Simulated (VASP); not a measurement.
Write the native input for VASP 6.6.1 that does the following.

| Property | Result |
| --- | --- |
| Task | single point |
| Functional | PBE |
| Potentials or basis | VASP PAW PBE potentials, release 64 (Sn_d, Os) |
| Cutoff | 600 eV |
| k mesh | 6 × 6 × 6 |
| Occupations | gaussian, width 0.1 eV |
| Spin | no spin polarisation |
| Dipole correction | no |
| Further INCAR settings | ALGO = Normal; EDIFF = 1e-06; NBANDS = 18 |

The structure of SnOs lies in POSCAR:

```
SnOs
1.0
    3.2549159930      0.0000000000      0.0000000000
    0.0000000000      3.2549159930      0.0000000000
    0.0000000000      0.0000000000      3.2549159930
Sn Os
1 1
Direct
    0.0000000000      0.0000000000      0.0000000000
    0.5000000000      0.5000000000      0.5000000000
```

One way to write it, as run:

INCAR

```
  ALGO = Normal
  EDIFF = 1E-6
  ENCUT = 600
  GGA = PE
  GGA_COMPAT = False
  ISIF = 2
  ISMEAR = 0
  LASPH = True
  LCHARG = False
  LREAL = False
  LWAVE = False
  NBANDS = 18
  NELM = 120
  PREC = Accurate
  SIGMA = 0.1
```

KPOINTS

```
k-points
0
Gamma
  6 6 6
```

Potentials or basis: VASP PAW PBE potentials, release 64 (Sn_d, Os).

The run is started by

```console
$ cat potpaw_PBE.64/Sn_d/POTCAR potpaw_PBE.64/Os/POTCAR > POTCAR
$ mpirun -np 1 vasp_std > vasp.out
```

Results of the run:

```yaml
Pressure: 0.4 GPa
Band_gap_on_the_k_mesh: zero (bands 11 and 12 overlap by 0.48 eV)
```

Caveat: spin-orbit coupling is left out, which moves the levels of the heavy elements.

Run time: 16 s on 1 thread of Intel(R) Xeon(R) Processor (Emerald Rapids) (shared host), peak memory 0.17 GiB.
